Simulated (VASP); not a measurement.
Wanted: the native input for a VASP 6.6.1 run.

```
Task                   : relaxation of shape and atoms at fixed volume
Functional             : PBEsol
Potentials or basis    : VASP PAW PBE potentials, release 64 (Mo_sv, S)
Cutoff                 : 500 eV
k mesh                 : 8 × 8 × 2
Occupations            : gaussian, width 0.05 eV
Spin                   : collinear spin
Starting moments       : [0.05, 0.05, 0.0, 0.0, 0.0, 0.0] μB
Dipole correction      : no
Further INCAR settings : ALGO = Normal; EDIFF = 1e-07; IBRION = 2; EDIFFG = -0.04; NSW = 60; ISIF = 4
```

The structure of MoS2 lies in POSCAR:

```
MoS2
1.0
    3.2118549110      0.0000000000      0.0000000000
   -1.6059274555      2.7815479462      0.0000000000
    0.0000000000      0.0000000000     12.2509589404
Mo S
2 4
Direct
    0.3333333333      0.6666666667      0.2500000000
    0.6666666667      0.3333333333      0.7500000000
    0.3333333333      0.6666666667      0.6182855388
    0.6666666667      0.3333333333      0.1182855388
    0.3333333333      0.6666666667      0.8817144612
    0.6666666667      0.3333333333      0.3817144612
```

The input as run:

INCAR

```
  PREC = Accurate
  ENCUT = 500
  EDIFF = 1E-7
  ISMEAR = 0
  SIGMA = 0.05
  LREAL = F
  LASPH = T
  NELM = 200
  ALGO = Normal
  ISIF = 4
  LWAVE = F
  LCHARG = F
  ISPIN = 2
  MAGMOM = 0.05 0.05 0 0 0 0
  LORBIT = 11
  LMAXMIX = 4
  GGA = PS
  IBRION = 2
  NSW = 60
  EDIFFG = -0.04
  GGA_COMPAT = F
  NELMIN = 4
```

KPOINTS

```
Automatic mesh
0
Gamma
  8 8 2
```

Potentials or basis: VASP PAW PBE potentials, release 64 (Mo_sv, S).

The run is started by

```bash
$ cat potpaw_PBE.64/Mo_sv/POTCAR potpaw_PBE.64/S/POTCAR > POTCAR
$ mpirun -np 1 vasp_std > vasp.out
```

Results of the run:

```yaml
Energy_gained_by_relaxing: 52.4 meV/atom
Ionic_steps: 8
Pressure_after_relaxing: -0.3 GPa
Band_gap_on_the_k_mesh: 1.18 eV (least direct gap 2.04 eV)
Net_moment: 0.00 μB per cell
Valence_electrons_inside_the_program's_atomic_spheres: Mo 12.52; S 3.68
```

Caveat: the PAW data sets were made with another functional, which shifts forces and pressure a little; this functional lacks dispersion, which binds layers or chains, so the pressure and a relaxed spacing across them are unreliable.

Run time: 17 min on 1 thread of Oxide Virtual Turin-like Processor, on a shared host, peak memory 0.27 GiB.
